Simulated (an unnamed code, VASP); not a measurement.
Cl in VASP and in the unnamed code

```
Cl
1.0
     3.07265   -2.19770    0.00000
     3.07265    2.19770    0.00000
     0.00000    0.00000    8.15370
Cl
4
Cartesian
  3.0726 -1.6540 0.8358
  3.0727 -0.5437 4.9126
  3.0726 1.6540 7.3179
  3.0726 0.5437 3.2411
```

Alike in both runs: task relaxation of cell and atoms; functional BLYP; k mesh 5 × 5 × 2; occupations fermi-dirac, width 0.05 eV; no spin polarisation.

```csv
,VASP,unnamed code
version,VASP 6.6.1,unnamed code
potentials or method,"VASP PAW PBE potentials, release 64 (Cl), cutoff 600 eV","plane waves (420 eV) with PAW, scalar-relativistic"
valence electrons in the cell,28,28
```

The unnamed code gave:

| Item | Value |
| --- | --- |
| relaxed volume (Å³/atom) | 56.00 |
| relaxed cell length with the largest relative difference (Å) | 6.097 |

Question: Estimate VASP's values.

Answer: Relaxed volume (Å³/atom): 42.53; relaxed cell length with the largest relative difference (Å): 4.911.

VASP's potentials were made for PBE, not for BLYP. One of these differences is far larger than is usual between the two programs; its cause wasn't traced.

Noted on VASP's run: the volume moved by over 15 %.
